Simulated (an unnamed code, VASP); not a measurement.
**Si3C2 in VASP and in the unnamed code**

```
CELL_PARAMETERS angstrom
3.51781 0.00000 0.00000
0.00000 3.56875 0.00000
0.00000 0.00000 6.15236
ATOMIC_POSITIONS crystal
Si 0.50000 0.00000 0.81420
Si 0.50000 0.00000 0.15643
Si 0.00000 0.00000 0.35889
C 0.00000 0.50000 0.00345
C 0.50000 0.50000 0.49503
```

Change from the starting cell: species swapped into the Er2Si3 type (Pmm2, No. 25).

Alike in both runs: task relaxation of cell and atoms; functional PBE; k mesh 6 × 6 × 4; occupations gaussian, width 0.1 eV; no spin polarisation.

```csv
,VASP,unnamed code
version,VASP 6.6.1,unnamed code
potentials or method,"VASP PAW PBE potentials, release 64 (Si, C), cutoff 600 eV","scalar-relativistic, plane waves, PAW"
valence electrons in the cell,20,20
```

VASP gave:

```
gap on the k mesh at the Fermi level, each at its own relaxed structure (eV) : none
relaxed volume (Å³/atom)                                                     : 10.57
relaxed cell length with the largest relative difference (Å)                 : 2.806
```

Task: Which values does the unnamed code return?

Result: gap on the k mesh at the Fermi level, each at its own relaxed structure (eV): none; relaxed volume (Å³/atom): 10.58; relaxed cell length with the largest relative difference (Å): 2.808.

A gap of «none» marks a metal or a gap that the smearing closes.

Noted on VASP's run: the volume moved by over 15 %.

Time and hardware:

- unnamed code: 136 s of wall time on 1 thread of an Arm Neoverse N1, started by `dft run input.yaml --threads 1 --pin off --max-ram 2560MiB --backend cpu --events-out ev --progress --plain --runs-dir out`.

Each time is that of a single run on a shared host, so it is rough. The unnamed code's time covers its whole relaxation, of 12 steps. The unnamed code was a development build.
